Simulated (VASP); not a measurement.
# Sn2S3 in VASP: single point with PBEsol

Aim: the single point of Sn2S3 with PBEsol.

Everything below comes from runs of VASP 6.6.1. Logs are shortened: lines on timing, memory, paths and dates and some standing lists are left out, and cuts for length are marked.

### Step 1. The cell of the first run

The cell holds a slab with vacuum, 10 atoms: a = 3.651 Å, b = 6.059 Å, c = 24.486 Å, α = 90.00°, β = 90.00°, γ = 90.00°.

### Step 2. Single point, PBEsol, collinear spin

The input, INCAR:

```
PREC = Accurate
ENCUT = 400
EDIFF = 1E-6
ISMEAR = 0
SIGMA = 0.05
LREAL = False
LASPH = True
NELM = 200
ALGO = Normal
ISIF = 2
LWAVE = False
LCHARG = True
ISPIN = 2
MAGMOM = 1 0 0 1 0 0 0 0 0 0
LORBIT = 11
LDIPOL = True
IDIPOL = 3
DIPOL = 0.5 0.5 0.500
GGA = PS
LELF = True
LVHAR = True
LVACPOTAV = True
NBANDS = 61
GGA_COMPAT = False
NELMDL = -8
```

The input, KPOINTS:

```
regular mesh
0
Gamma
  7 5 1
```

The input, POSCAR:

```
Sn2S3
1.0
    3.6513143021      0.0000000000      0.0000000000
    0.0000000000      6.0589189091      0.0000000000
    0.0000000000      0.0000000000     24.4863928284
Sn S
4 6
Direct
    0.5000000000      0.0000000000      0.3062925623
    0.0000000000      0.0000000000      0.4354308541
    0.5000000000      0.0000000000      0.5645691459
    0.0000000000      0.0000000000      0.6937074377
    0.0000000000      0.2432430384      0.3493386595
    0.5000000000      0.7567569616      0.3923847568
    0.5000000000      0.2432430384      0.4784769514
    0.0000000000      0.7567569616      0.5215230486
    0.0000000000      0.2432430384      0.6076152432
    0.5000000000      0.7567569616      0.6506613405
```

Potentials or basis: VASP PAW PBE potentials, release 64 (Sn_d, S).

Run with:

```console
cat potpaw_PBE.64/Sn_d/POTCAR potpaw_PBE.64/S/POTCAR > POTCAR
mpirun -np 1 vasp_std > vasp.out
```

OUTCAR:

```text
PREC = Accurate
   ENCUT = 400
   EDIFF = 1E-6
   ISMEAR = 0
   LREAL = False
   LASPH = True
   NELM = 200
   ISIF = 2
   ISPIN = 2
   LORBIT = 11
   GGA = PS
   NELMDL = -8

 ion  position               nearest neighbor table
   1  0.500  0.000  0.306-   6 2.57   5 2.57   5 2.57   2 3.65   2 3.65
   2  0.000  0.000  0.435-   8 2.57   7 2.57   6 2.57   6 2.57   7 2.57   5 2.57   1 3.65   1 3.65
                             3 3.65   3 3.65
   3  0.500  0.000  0.565-   7 2.57   8 2.57   9 2.57   8 2.57   9 2.57  10 2.57   4 3.65   4 3.65
                             2 3.65   2 3.65
   4  0.000  0.000  0.694-   9 2.57  10 2.57  10 2.57   3 3.65   3 3.65
   5  0.000  0.243  0.349-   1 2.57   1 2.57   2 2.57
   6  0.500  0.757  0.392-   1 2.57   2 2.57   2 2.57
   7  0.500  0.243  0.478-   3 2.57   2 2.57   2 2.57
   8  0.000  0.757  0.522-   2 2.57   3 2.57   3 2.57
   9  0.000  0.243  0.608-   4 2.57   3 2.57   3 2.57
  10  0.500  0.757  0.651-   4 2.57   4 2.57   3 2.57

  LATTYP: Found a simple orthorhombic cell.
 ALAT       =     3.6513143021
 B/A-ratio  =     1.6593802691
 C/A-ratio  =     6.7061859929

  Lattice vectors:

 A1 = (   3.6513143021,   0.0000000000,   0.0000000000)
 A2 = (   0.0000000000,   6.0589189091,   0.0000000000)
 A3 = (   0.0000000000,   0.0000000000,  24.4863928284)

Analysis of symmetry for initial positions (statically):
=====================================================================
 Subroutine PRICEL returns:
 Original cell was already a primitive cell.

 Routine SETGRP: Setting up the symmetry group for a
 simple orthorhombic supercell.

 Subroutine GETGRP returns: Found  4 space group operations
 (whereof  2 operations were pure point group operations)
 out of a pool of  8 trial point group operations.

The static configuration has the point symmetry C_1h.
 The point group associated with its full space group is C_2h.

Analysis of symmetry for dynamics (positions and initial velocities):
=====================================================================
 Subroutine PRICEL returns:
 Original cell was already a primitive cell.

 Routine SETGRP: Setting up the symmetry group for a
 simple orthorhombic supercell.

 Subroutine GETGRP returns: Found  4 space group operations
 (whereof  2 operations were pure point group operations)
 out of a pool of  8 trial point group operations.

The dynamic configuration has the point symmetry C_1h.
 The point group associated with its full space group is C_2h.

Analysis of structural, dynamic, and magnetic symmetry:
=====================================================================
 Subroutine PRICEL returns:
 Original cell was already a primitive cell.

 Routine SETGRP: Setting up the symmetry group for a
 simple orthorhombic supercell.

 Subroutine GETGRP returns: Found  4 space group operations
 (whereof  2 operations were pure point group operations)
 out of a pool of  8 trial point group operations.

The overall configuration has the point symmetry C_1h.
 The point group associated with its full space group is C_2h.

 Subroutine INISYM returns: Found  4 space group operations
 (whereof  2 operations are pure point group operations),
 and found     1 'primitive' translations

----------------------------------------------------------------------------------------

                                     Primitive cell

  volume of cell :     541.7129

  direct lattice vectors                    reciprocal lattice vectors
     3.651314302  0.000000000  0.000000000     0.273873985  0.000000000  0.000000000
     0.000000000  6.058918909  0.000000000     0.000000000  0.165045945  0.000000000
     0.000000000  0.000000000 24.486392828     0.000000000  0.000000000  0.040839008

  length of vectors
     3.651314302  6.058918909 24.486392828     0.273873985  0.165045945  0.040839008

  position of ions in fractional coordinates (direct lattice)
[... 72 lines left out ...]
 SYSTEM =  unknown system
   PREC   = accura    normal or accurate (medium, high low for compatibility)
   ISTART =      0    job   : 0-new  1-cont  2-samecut
   ICHARG =      2    charge: 1-file 2-atom 10-const
   ISPIN  =      2    spin polarized calculation?
   LNONCOLLINEAR =      F non collinear calculations
   LSORBIT =      F    spin-orbit coupling
   LASPH  =      T    aspherical Exc in radial PAW
   ENCUT  =  400.0 eV  29.40 Ry    5.42 a.u.   5.95  9.88 39.93*2*pi/ulx,y,z
   NELM   =    200;   NELMIN=  2; NELMDL= -8     # of ELM steps
   EDIFF  = 0.1E-05   stopping-criterion for ELM
   LREAL  =      F    real-space projection
   EDIFFG = 0.1E-04   stopping-criterion for IOM
   NSW    =      0    number of steps for IOM
   IBRION =     -1    ionic relax: 0-MD 1-quasi-New 2-CG
   NFREE  =      0    steps in history (QN), initial steepest desc. (CG)
   ISIF   =      2    stress and relaxation
   ISYM   =      2    0-nonsym 1-usesym 2-fastsym
   POTIM  = 0.5000    time-step for ionic-motion
   TEBEG  =    0.0;   TEEND  =   0.0 temperature during run
   PSTRESS=    0.0 pullay stress
   NELECT =      92.0000    total number of electrons
   NUPDOWN=      -1.0000    fix difference up-down
   EMIN   =  10.00;   EMAX   =-10.00  energy-range for DOS
   EFERMI =   0.00;   METHOD = LEGACY
   ISMEAR =     0;   SIGMA  =   0.05  broadening in eV -4-tet -1-fermi 0-gaus
   EFERMI_NEDOS =   21; number of points for ismear=-14 and -15
   IALGO  =     38    algorithm
   IMIX   =      4    mixing-type and parameters
     AMIX     =   0.40;   BMIX     =  1.00
     AMIX_MAG =   1.60;   BMIX_MAG =  1.00
  volume/ion in A,a.u.               =      54.17       365.57
  Fermi-wavevector in a.u.,A,eV,Ry     =   0.906597  1.713220 11.182880  0.821919
  Thomas-Fermi vector in A             =   2.030304
   LORBIT       =     11    0 simple, 1 ext, 2 COOP (PROOUT), +10 PAW based schemes
   GGA     = PS    functional components
   LHFCALC =     F    Hartree Fock is set to
   AEXX    =    0.0000 exact exchange contribution
   IVDW    =     0    specifies the selected vdW correction
   LEPSILON=     F    determine dielectric tensor
   LRPA    =     F    only Hartree local field effects (RPA)
 spin polarized calculation
 Gauss-broadening in eV      SIGMA  =   0.05
  energy-cutoff  :      400.00
  volume of cell :      541.71
 maximum number of plane-waves:      9888
 NGX is ok and might be reduce to    24

 number of electron      92.0000091 magnetization       0.0000187

 dipolmoment           0.000000      0.000000     -0.000000 electrons x Angstroem

 Free energy of the ion-electron system (eV)
  ---------------------------------------------------
  ext. energy  EPLUGINS =         0.00000000
  ---------------------------------------------------
  free energy    TOTEN  =       -46.89152440 eV

  energy without entropy =      -46.89152440  energy(sigma->0) =      -46.89152440

 E-fermi :  -0.6534     XC(G=0):  -4.8696

 val. band max:       -0.9464883999   @ k =   0.1429   0.0000   0.0000
 cond. band min:       0.6109461600   @ k =   0.0000   0.4000   0.0000
 fundamental gap:      1.5574345598
 Fermi energy:        -0.6534480492

 spin component 1

 k-point     1 :       0.0000    0.0000    0.0000
  band No.  band energies     occupation
      1     -21.9848      1.00000
      2     -21.9435      1.00000
      3     -21.9075      1.00000
      4     -21.8907      1.00000
      5     -21.8830      1.00000
      6     -21.8698      1.00000
[... 721 lines left out ...]
     57       4.8606      0.00000
     58       4.8993      0.00000
 Fermi energy:        -0.6534480492

 spin component 2

 k-point     1 :       0.0000    0.0000    0.0000
  band No.  band energies     occupation
      1     -21.9848      1.00000
      2     -21.9435      1.00000
      3     -21.9075      1.00000
      4     -21.8907      1.00000
      5     -21.8830      1.00000
      6     -21.8698      1.00000
[... 721 lines left out ...]
     57       4.8606      0.00000
     58       4.8993      0.00000
 [bands above 58 left out]

------------------------ aborting loop because EDIFF is reached ----------------------------------------

  FORCE on cell =-STRESS in cart. coord.  units (eV):
  Direction    XX          YY          ZZ          XY          YZ          ZX
  --------------------------------------------------------------------------------------
  -------------------------------------------------------------------------------------
  Total        0.5772111     -0.1552331      0.8224777      0.0000000      0.0246706      0.0000000
  in kB        1.7071672     -0.4591196      2.4325712      0.0000000      0.0729662      0.0000000
  external PRESSURE =       1.2268729 kB  Pullay stress =       0.0000000 kB

 VOLUME and BASIS-vectors are now :
 -----------------------------------------------------------------------------
  energy-cutoff  :      400.00
  volume of cell :      541.71
      direct lattice vectors                 reciprocal lattice vectors
     3.651314302  0.000000000  0.000000000     0.273873985  0.000000000  0.000000000
     0.000000000  6.058918909  0.000000000     0.000000000  0.165045945  0.000000000
     0.000000000  0.000000000 24.486392828     0.000000000  0.000000000  0.040839008

 POSITION                                       TOTAL-FORCE (eV/Angst)
 -----------------------------------------------------------------------------------
      1.82566      0.00000      7.50000         0.000000      0.007538     -0.223285
      0.00000      0.00000     10.66213         0.000000      0.004655      0.135855
      1.82566      0.00000     13.82426         0.000000     -0.004655     -0.135855
      0.00000      0.00000     16.98639         0.000000     -0.007538      0.223285
      0.00000      1.47379      8.55404         0.000000     -0.019396      0.028402
      1.82566      4.58513      9.60809         0.000000      0.013007      0.101643
      1.82566      1.47379     11.71617         0.000000     -0.034392      0.019840
      0.00000      4.58513     12.77022         0.000000      0.034392     -0.019840
      0.00000      1.47379     14.87831         0.000000     -0.013007     -0.101643
      1.82566      4.58513     15.93235         0.000000      0.019396     -0.028402
 -----------------------------------------------------------------------------------
    total drift:                                0.000000      0.000000     -0.000000

  FREE ENERGIE OF THE ION-ELECTRON SYSTEM (eV)
  ---------------------------------------------------
  free  energy   TOTEN  =       -46.8915244000 eV

  energy  without entropy=      -46.8915244000  energy(sigma->0) =      -46.89152440

 vacuum level on the upper side and lower side of the slab         4.411         4.411

 total charge

# of ion       s       p       d       tot
------------------------------------------
    1        1.303   0.883  10.006  12.193
    2        1.023   1.045  10.151  12.219
    3        1.023   1.045  10.151  12.219
    4        1.303   0.883  10.006  12.193
    5        1.355   2.322   0.000   3.677
    6        1.358   2.318   0.000   3.676
    7        1.360   2.310   0.000   3.671
    8        1.360   2.310   0.000   3.671
    9        1.358   2.318   0.000   3.676
   10        1.355   2.322   0.000   3.677
--------------------------------------------------
tot         12.800  17.758  40.314  70.871

 magnetization (x)

# of ion       s       p       d       tot
------------------------------------------
    1       -0.000   0.000  -0.000  -0.000
    2       -0.000  -0.000  -0.000  -0.000
    3       -0.000  -0.000  -0.000  -0.000
    4       -0.000   0.000  -0.000  -0.000
    5       -0.000  -0.000   0.000  -0.000
    6        0.000   0.000   0.000   0.000
    7        0.000   0.000   0.000   0.000
    8        0.000   0.000   0.000   0.000
    9        0.000   0.000   0.000   0.000
   10       -0.000  -0.000   0.000  -0.000
--------------------------------------------------
tot         -0.000   0.000  -0.000  -0.000
```

Run time: 40 min. Hardware: 1 thread of Oxide Virtual Turin-like, shared host; peak memory 0.67 GiB.

What came out:

```
Free energy                                           : -46.8915 eV
Largest force                                         : 0.223 eV/Å
Band gap on the k mesh                                : 1.56 eV (least direct gap 1.64 eV)
Net moment                                            : 0.00 μB per cell
Valence electrons inside the program's atomic spheres : Sn 12.19, 12.22 (each value once); S 3.68, 3.67 (each value once)
```

Forces on the atoms (eV/Å):
```
Sn   0.000  0.008 -0.223
Sn   0.000  0.005  0.136
Sn   0.000 -0.005 -0.136
Sn   0.000 -0.008  0.223
S    0.000 -0.019  0.028
S    0.000  0.013  0.102
S    0.000 -0.034  0.020
S    0.000  0.034 -0.020
S    0.000 -0.013 -0.102
S    0.000  0.019 -0.028
```

Caveat: the PAW data sets were made with another functional, which shifts forces and pressure a little; spin-orbit coupling is left out, which moves the levels of the heavy elements.
